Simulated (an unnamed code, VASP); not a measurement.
Two plane-wave programs on CuO

```
O Cu
1.0
     2.94879    0.00000    0.00000
     0.00760    2.94878    0.00000
     0.00000    0.00000   29.16554
O Cu
6 6
Direct
  0.50016 0.50042 0.26326
  0.50048 0.50042 0.34539
  0.50050 0.50054 0.43349
  0.50065 0.50055 0.52190
  0.50066 0.50069 0.60995
  0.50079 0.50070 0.69851
  0.50035 0.00042 0.30126
  0.00049 0.50048 0.38946
  0.50058 0.00055 0.47751
  0.00065 0.50062 0.56599
  0.50072 0.00069 0.65432
  0.00079 0.50072 0.73896
```

Alike in both runs: functional PBE; k mesh 12 × 12 × 1; occupations gaussian, width 0.1 eV; no spin polarisation.

The unnamed code relaxed the structure, and its values are those at the end. VASP's run is a single point on that final structure, the one shown.

```csv
,VASP,unnamed code
version,VASP 6.6.1,unnamed code
potentials or method,"VASP PAW PBE potentials, release 64 (O, Cu)","scalar-relativistic, plane waves, PAW"
plane-wave cutoff (eV),520,420
valence electrons in the cell,102,150
```

The unnamed code gave:

| Property | Result |
| --- | --- |
| gap on the k mesh at the Fermi level (eV) | none |
| rms of the force components (eV/Å) | 0.000 |

Which values does VASP return?

gap on the k mesh at the Fermi level (eV): none; rms of the force components (eV/Å): 0.026.

A gap of «none» marks a metal or a gap that the smearing closes. The functional is the same, so the differences come from potentials, cutoffs and numerics. VASP's potentials hold 102 valence electrons a cell and the unnamed code's 150, so a difference there can come from the potentials and not from the codes. The unnamed code's warnings: xc potential rough in thin density.

Time and hardware:

|  | unnamed code | VASP |
| --- | --- | --- |
| wall time | 48 min | not given |
| run on | 1 thread | 4 cores (one MPI rank each) |
| processor | Arm Neoverse N1 | Intel Xeon 6975P-C (Granite Rapids) |
| launch command | `dft run input.yaml --threads 1 --pin off --max-ram 2560MiB --backend cpu --events-out ev --progress --plain --runs-dir out` | `mpirun -np 4 vasp_std > vasp.out` |

Each time is that of a single run on a shared host, so it is rough. The unnamed code's time covers its whole relaxation, of 6 steps. The unnamed code was a development build.
